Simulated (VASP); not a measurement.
# TaN (Fm-3m) in VASP: notebook

The runs below take TaN through single point, relaxation of cell and atoms, with LDA.

Everything below comes from runs of VASP 6.6.1. Logs are shortened: lines on timing, memory, paths and dates and some standing lists are left out, and cuts for length are marked.

### 1 The cell of the first run

The structure is cubic, space group Fm-3m (No. 225). Conventional cell: a = 4.423 Å, b = 4.423 Å, c = 4.423 Å, α = 90.00°, β = 90.00°, γ = 90.00°. Within 2.9 Å of Ta (site symmetry m-3m) lie 6 N at 2.21 Å. Within 2.9 Å of N (site symmetry m-3m) lie 6 Ta at 2.21 Å.

### 2 Single point, LDA

Input file INCAR:

```
ALGO     = Normal         # electronic algorithm
EDIFF    = 1E-6           # SCF threshold, eV
ENCUT    = 600            # plane-wave cutoff, eV
GGA_COMPAT= F            
ISIF     = 2              # what is computed and relaxed
ISMEAR   = 0              # smearing method
LASPH    = T              # aspherical terms in the spheres
LCHARG   = F              # write CHGCAR
LREAL    = F              # projectors in reciprocal space
LWAVE    = F              # write WAVECAR
NBANDS   = 15             # bands
NELM     = 120            # most SCF steps
PREC     = Accurate       # precision mode
SIGMA    = 0.1            # smearing width, eV
```

Input file KPOINTS:

```
k-points
0
Gamma
  8 8 8
```

Input file POSCAR:

```
TaN
1.0
    0.0000000000      2.2113230000      2.2113230000
    2.2113230000      0.0000000000      2.2113230000
    2.2113230000      2.2113230000      0.0000000000
Ta N
1 1
Direct
    0.5000000000      0.5000000000      0.5000000000
    0.0000000000      0.0000000000      0.0000000000
```

Potentials or basis: VASP PAW LDA potentials, release 64 (Ta_pv, N).

Launch:

```
cat potpaw_LDA.64/Ta_pv/POTCAR potpaw_LDA.64/N/POTCAR > POTCAR
mpirun -np 1 vasp_std > vasp.out
```

OUTCAR:

```text
EDIFF = 1E-6
   ENCUT = 600
   ISIF = 2
   ISMEAR = 0
   LASPH = T
   LREAL = F
   NELM = 120
   PREC = Accurate

 ion  position               nearest neighbor table
   1  0.500  0.500  0.500-   2 2.21   2 2.21   2 2.21   2 2.21   2 2.21   2 2.21
   2  0.000  0.000  0.000-   1 2.21   1 2.21   1 2.21   1 2.21   1 2.21   1 2.21

  LATTYP: Found a face centered cubic cell.
 ALAT       =     4.4226460000

  Lattice vectors:

 A1 = (   0.0000000000,   2.2113230000,   2.2113230000)
 A2 = (   2.2113230000,   0.0000000000,   2.2113230000)
 A3 = (   2.2113230000,   2.2113230000,   0.0000000000)

Analysis of symmetry for initial positions (statically):
=====================================================================
 Subroutine PRICEL returns:
 Original cell was already a primitive cell.

 Routine SETGRP: Setting up the symmetry group for a
 face centered cubic supercell.

 Subroutine GETGRP returns: Found 48 space group operations
 (whereof 48 operations were pure point group operations)
 out of a pool of 48 trial point group operations.

The static configuration has the point symmetry O_h .

Analysis of symmetry for dynamics (positions and initial velocities):
=====================================================================
 Subroutine PRICEL returns:
 Original cell was already a primitive cell.

 Routine SETGRP: Setting up the symmetry group for a
 face centered cubic supercell.

 Subroutine GETGRP returns: Found 48 space group operations
 (whereof 48 operations were pure point group operations)
 out of a pool of 48 trial point group operations.

The dynamic configuration has the point symmetry O_h .

 Subroutine INISYM returns: Found 48 space group operations
 (whereof 48 operations are pure point group operations),
 and found     1 'primitive' translations

----------------------------------------------------------------------------------------

                                     Primitive cell

  volume of cell :      21.6265

  direct lattice vectors                    reciprocal lattice vectors
     0.000000000  2.211323000  2.211323000    -0.226108985  0.226108985  0.226108985
     2.211323000  0.000000000  2.211323000     0.226108985 -0.226108985  0.226108985
     2.211323000  2.211323000  0.000000000     0.226108985  0.226108985 -0.226108985

  length of vectors
     3.127282977  3.127282977  3.127282977     0.391632251  0.391632251  0.391632251

  position of ions in fractional coordinates (direct lattice)
     0.500000000  0.500000000  0.500000000
     0.000000000  0.000000000  0.000000000

  ion indices of the primitive-cell ions
   primitive index   ion index
                 1           1
                 2           2

----------------------------------------------------------------------------------------

 KPOINTS: k-points

Automatic generation of k-mesh.
 Grid dimensions read from file:
 generate k-points for:    8    8    8

 Generating k-lattice:

  Cartesian coordinates                     Fractional coordinates (reciprocal lattice)
    -0.028263623  0.028263623  0.028263623     0.125000000  0.000000000  0.000000000
     0.028263623 -0.028263623  0.028263623     0.000000000  0.125000000  0.000000000
     0.028263623  0.028263623 -0.028263623     0.000000000  0.000000000  0.125000000

  Length of vectors
     0.048954031  0.048954031  0.048954031

  Shift w.r.t. Gamma in fractional coordinates (k-lattice)
     0.000000000  0.000000000  0.000000000

 Subroutine IBZKPT returns following result:
 ===========================================

 Found     29 irreducible k-points:

 Following reciprocal coordinates:
            Coordinates               Weight
  0.000000  0.000000  0.000000      1.000000
  0.125000  0.000000  0.000000      8.000000
  0.250000  0.000000  0.000000      8.000000
  0.375000  0.000000  0.000000      8.000000
  0.500000  0.000000  0.000000      4.000000
  0.125000  0.125000  0.000000      6.000000
[... 16 lines left out ...]
  0.500000  0.250000  0.125000     48.000000
 -0.375000  0.250000  0.125000     24.000000
 [... further k-points ...]
   k-points           NKPTS =     29   k-points in BZ     NKDIM =     29   number of bands    NBANDS=     15
   number of dos      NEDOS =    301   number of ions     NIONS =      2
   total plane-waves  NPLWV =  21952
   dimension x,y,z NGX =    28 NGY =   28 NGZ =   28
   dimension x,y,z NGXF=    56 NGYF=   56 NGZF=   56
   ions per type =               1   1
   NGX,Y,Z   is equivalent  to a cutoff of  14.88, 14.88, 14.88 a.u.
   NGXF,Y,Z  is equivalent  to a cutoff of  29.77, 29.77, 29.77 a.u.
 SYSTEM =  unknown system
   PREC   = accura    normal or accurate (medium, high low for compatibility)
   ISTART =      0    job   : 0-new  1-cont  2-samecut
   ICHARG =      2    charge: 1-file 2-atom 10-const
   ISPIN  =      1    spin polarized calculation?
   LNONCOLLINEAR =      F non collinear calculations
   LSORBIT =      F    spin-orbit coupling
   LASPH  =      T    aspherical Exc in radial PAW
   ENCUT  =  600.0 eV  44.10 Ry    6.64 a.u.   6.25  6.25  6.25*2*pi/ulx,y,z
   NELM   =    120;   NELMIN=  2; NELMDL= -5     # of ELM steps
   EDIFF  = 0.1E-05   stopping-criterion for ELM
   LREAL  =      F    real-space projection
   EDIFFG = 0.1E-04   stopping-criterion for IOM
   NSW    =      0    number of steps for IOM
   IBRION =     -1    ionic relax: 0-MD 1-quasi-New 2-CG
   NFREE  =      0    steps in history (QN), initial steepest desc. (CG)
   ISIF   =      2    stress and relaxation
   ISYM   =      2    0-nonsym 1-usesym 2-fastsym
   POTIM  = 0.5000    time-step for ionic-motion
   TEBEG  =    0.0;   TEEND  =   0.0 temperature during run
   PSTRESS=    0.0 pullay stress
   NELECT =      16.0000    total number of electrons
   NUPDOWN=      -1.0000    fix difference up-down
   EMIN   =  10.00;   EMAX   =-10.00  energy-range for DOS
   EFERMI =   0.00;   METHOD = LEGACY
   ISMEAR =     0;   SIGMA  =   0.10  broadening in eV -4-tet -1-fermi 0-gaus
   EFERMI_NEDOS =   21; number of points for ismear=-14 and -15
   IALGO  =     38    algorithm
   IMIX   =      4    mixing-type and parameters
     AMIX     =   0.40;   BMIX     =  1.00
     AMIX_MAG =   1.60;   BMIX_MAG =  1.00
  volume/ion in A,a.u.               =      10.81        72.97
  Fermi-wavevector in a.u.,A,eV,Ry     =   1.480651  2.798024 29.828417  2.192327
  Thomas-Fermi vector in A             =   2.594659
   LORBIT       =      0    0 simple, 1 ext, 2 COOP (PROOUT), +10 PAW based schemes
   GGA     = CA    functional components
   LHFCALC =     F    Hartree Fock is set to
   AEXX    =    0.0000 exact exchange contribution
   IVDW    =     0    specifies the selected vdW correction
   LEPSILON=     F    determine dielectric tensor
   LRPA    =     F    only Hartree local field effects (RPA)
 non-spin polarized calculation
 Gauss-broadening in eV      SIGMA  =   0.10
  energy-cutoff  :      600.00
  volume of cell :       21.63
 maximum number of plane-waves:       740
 NGX is ok and might be reduce to    28

 number of electron      15.9999999 magnetization

 Free energy of the ion-electron system (eV)
  ---------------------------------------------------
  ext. energy  EPLUGINS =         0.00000000
  ---------------------------------------------------
  free energy    TOTEN  =       -24.08012167 eV

  energy without entropy =      -24.07675248  energy(sigma->0) =      -24.07843707

 E-fermi :   9.2509     XC(G=0): -13.5687

 val. band max:        9.1970851248   @ k =   0.0000   0.0000   0.0000
 cond. band min:       9.4101800268   @ k =   0.5000   0.1250   0.0000
 fundamental gap:      0.2130949019
 Fermi energy:         9.2508549901

 k-point     1 :       0.0000    0.0000    0.0000
  band No.  band energies     occupation
      1     -26.3822      2.00000
      2     -26.3822      2.00000
      3     -26.3822      2.00000
      4      -9.2633      2.00000
      5       5.4858      2.00000
      6       5.4858      2.00000
      7       5.4858      2.00000
      8       7.1178      2.00000
      9       7.1178      2.00000
     10       7.1178      2.00000
     11       9.1971      1.55300
     12       9.1971      1.55300
     13      10.7837      0.00000
     14      18.6807      0.00000
     15      20.5758      0.00000

 k-point     2 :       0.1250    0.0000    0.0000
  band No.  band energies     occupation
      1     -26.5101      2.00000
      2     -26.3940      2.00000
      3     -26.3940      2.00000
      4      -8.8977      2.00000
      5       3.9570      2.00000
      6       4.4396      2.00000
      7       4.4396      2.00000
      8       7.6331      2.00000
      9       7.6331      2.00000
     10       7.6876      2.00000
     11      10.5350      0.00000
     12      10.5350      0.00000
     13      11.7904      0.00000
     14      19.7628      0.00000
     15      20.5754      0.00000

 k-point     3 :       0.2500    0.0000    0.0000
  band No.  band energies     occupation
      1     -26.8063      2.00000
      2     -26.4225      2.00000
      3     -26.4225      2.00000
      4      -7.9508      2.00000
      5       1.6966      2.00000
      6       3.0293      2.00000
      7       3.0293      2.00000
      8       8.4628      2.00000
      9       8.7964      2.00000
     10       8.7964      2.00000
     11      13.0000      0.00000
     12      13.0000      0.00000
     13      13.5616      0.00000
     14      20.5711      0.00000
     15      21.5485      0.00000
[... 343 lines left out ...]
 k-point    23 :       0.5000    0.2500    0.1250
  band No.  band energies     occupation
      1     -27.0095      2.00000
      2     -26.6495      2.00000
      3     -26.5079      2.00000
      4      -7.0574      2.00000
      5       0.4237      2.00000
      6       2.2779      2.00000
      7       2.7213      2.00000
      8       8.0834      2.00000
      9      11.0654      0.00000
     10      11.2788      0.00000
     11      12.7426      0.00000
     12      15.1993      0.00000
     13      17.2374      0.00000
     14      19.6680      0.00000
     15      20.5980      0.00000

 k-point    24 :      -0.3750    0.2500    0.1250
  band No.  band energies     occupation
      1     -27.0727      2.00000
      2     -26.6701      2.00000
      3     -26.5326      2.00000
      4      -6.8279      2.00000
      5       0.2063      2.00000
      6       2.2435      2.00000
      7       2.3086      2.00000
      8       9.4112      0.02339
      9       9.8441      0.00000
     10      11.7340      0.00000
     11      14.2453      0.00000
     12      15.3653      0.00000
     13      17.5156      0.00000
     14      19.1794      0.00000
     15      20.5916      0.00000

 [... further k-points ...]
[... 5 lines left out ...]
  --------------------------------------------------------------------------------------
  -------------------------------------------------------------------------------------
  Total       -2.0619723     -2.0619723     -2.0619723     -0.0000000     -0.0000000      0.0000000
  in kB     -152.7590221   -152.7590221   -152.7590221     -0.0000000     -0.0000000      0.0000000
  external PRESSURE =    -152.7590221 kB  Pullay stress =       0.0000000 kB

 VOLUME and BASIS-vectors are now :
 -----------------------------------------------------------------------------
  energy-cutoff  :      600.00
  volume of cell :       21.63
      direct lattice vectors                 reciprocal lattice vectors
     0.000000000  2.211323000  2.211323000    -0.226108985  0.226108985  0.226108985
     2.211323000  0.000000000  2.211323000     0.226108985 -0.226108985  0.226108985
     2.211323000  2.211323000  0.000000000     0.226108985  0.226108985 -0.226108985

 POSITION                                       TOTAL-FORCE (eV/Angst)
 -----------------------------------------------------------------------------------
      2.21132      2.21132      2.21132         0.000000      0.000000      0.000000
      0.00000      0.00000      0.00000        -0.000000     -0.000000     -0.000000
 -----------------------------------------------------------------------------------
    total drift:                                0.000000      0.000000      0.000000

  FREE ENERGIE OF THE ION-ELECTRON SYSTEM (eV)
  ---------------------------------------------------
  free  energy   TOTEN  =       -24.0801216708 eV

  energy  without entropy=      -24.0767524779  energy(sigma->0) =      -24.07843707
```

Run time: 12 s. Hardware: 1 thread of Intel Xeon 8481C, shared host; peak memory 0.15 GiB.

Results:

```
Free energy            : -24.0801 eV
Pressure               : -15.3 GPa
Band gap on the k mesh : zero (bands 8 and 9 overlap by 3.91 eV)
```

Caveat: the cell stands under tension; spin-orbit coupling is left out, which moves the levels of the heavy elements.

(Continued in part 2 of 2.)

The gap in the log of VASP goes by the Fermi energy; the results here count the filled bands.